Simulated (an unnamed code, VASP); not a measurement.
## AgPd2: VASP beside the unnamed code

```
Ag Pd
1.0
    -1.64982    1.64982    4.48042
     1.64982   -1.64982    4.48042
     1.64982    1.64982   -4.48042
Ag Pd
1 2
Direct
  0.00000 0.00000 0.00000
  0.67004 0.67004 0.00000
  0.32996 0.32996 0.00000
```

Alike in both runs: functional PBE; k mesh 20 × 20 × 20; occupations gaussian, width 0.1 eV; no spin polarisation.

The unnamed code relaxed the structure, and its values are those at the end. VASP's run is a single point on that final structure, the one shown.

|  | VASP | unnamed code |
| --- | --- | --- |
| version | VASP 6.6.1 | unnamed code |
| potentials or method | VASP PAW PBE potentials, release 64 (Ag, Pd) | scalar-relativistic, plane waves, PAW |
| plane-wave cutoff (eV) | 520 | 420 |
| valence electrons in the cell | 31 | 55 |

The unnamed code gave:

```
gap on the k mesh at the Fermi level (eV) : none
pressure (GPa)                            : 0.0
rms of the force components (eV/Å)        : 0.004
```

What did VASP give for the same quantities?

gap on the k mesh at the Fermi level (eV): none; pressure (GPa): -0.2; rms of the force components (eV/Å): 0.006.

A gap of «none» marks a metal or a gap that the smearing closes. VASP's potentials hold 31 valence electrons a cell and the unnamed code's 55, so a difference there can come from the potentials and not from the codes.

How long it took:

|  | VASP | unnamed code |
| --- | --- | --- |
| wall time | not given | 49 s |
| run on | 1 core | 1 thread |
| processor | Intel Xeon Platinum 8488C (Sapphire Rapids) | Intel Xeon 6975P-C (Granite Rapids) |
| launch command | `mpirun -np 1 vasp_std > vasp.out` | `dft run input.yaml --threads 1 --pin off --max-ram 2560MiB --backend cpu --events-out ev --progress --plain --runs-dir out` |

Each run was timed once on a shared host, so it is rough. The unnamed code's time covers its whole relaxation, of 2 steps. The unnamed code was a development build.
